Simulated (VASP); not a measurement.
Set up this calculation in VASP 6.6.1, as the native input.

| Quantity | Value |
| --- | --- |
| Task | single point |
| Functional | PBEsol |
| Potentials or basis | VASP PAW PBE potentials, release 64 (Be) |
| Cutoff | 520 eV |
| k mesh | 24 × 24 × 12 |
| Occupations | gaussian, width 0.1 eV |
| Spin | no spin polarisation |
| Dipole correction | no |
| Further INCAR settings | ALGO = Fast; EDIFF = 1e-07; NBANDS = 9 |

The structure of Be lies in POSCAR:

```
Be
1.0
    2.3341860519      0.0000000000      0.0000000000
   -1.1670930260      2.0214644181      0.0000000000
    0.0000000000      0.0000000000      3.6548637730
Be
2
Direct
    0.3333333333      0.6666666667      0.2500000000
    0.6666666667      0.3333333333      0.7500000000
```

The input as run:

INCAR

```
PREC = Accurate ; ENCUT = 520
EDIFF = 1E-7 ; ISMEAR = 0
SIGMA = 0.1 ; LREAL = False
LASPH = True ; NELM = 100
ALGO = Fast ; ISIF = 2
LWAVE = False ; LCHARG = True
GGA = PS ; LELF = True
LVHAR = True ; NBANDS = 9
```

KPOINTS

```
Automatic mesh
0
Gamma
  24 24 12
```

Potentials or basis: VASP PAW PBE potentials, release 64 (Be).

The run is started by

```sh
$ cat potpaw_PBE.64/Be/POTCAR > POTCAR
$ mpirun -np 1 vasp_std > vasp.out
```

Results of the run:

```yaml
Pressure: -9.8 GPa
Band_gap_on_the_k_mesh: zero (bands 2 and 3 overlap by 2.00 eV)
```

Caveat: the cell stands under tension; the PAW data sets were made with another functional, which shifts forces and pressure a little.

Wall time 75 s on 1 thread of Oxide Virtual Turin-like Processor (shared host), peak memory 0.13 GiB.
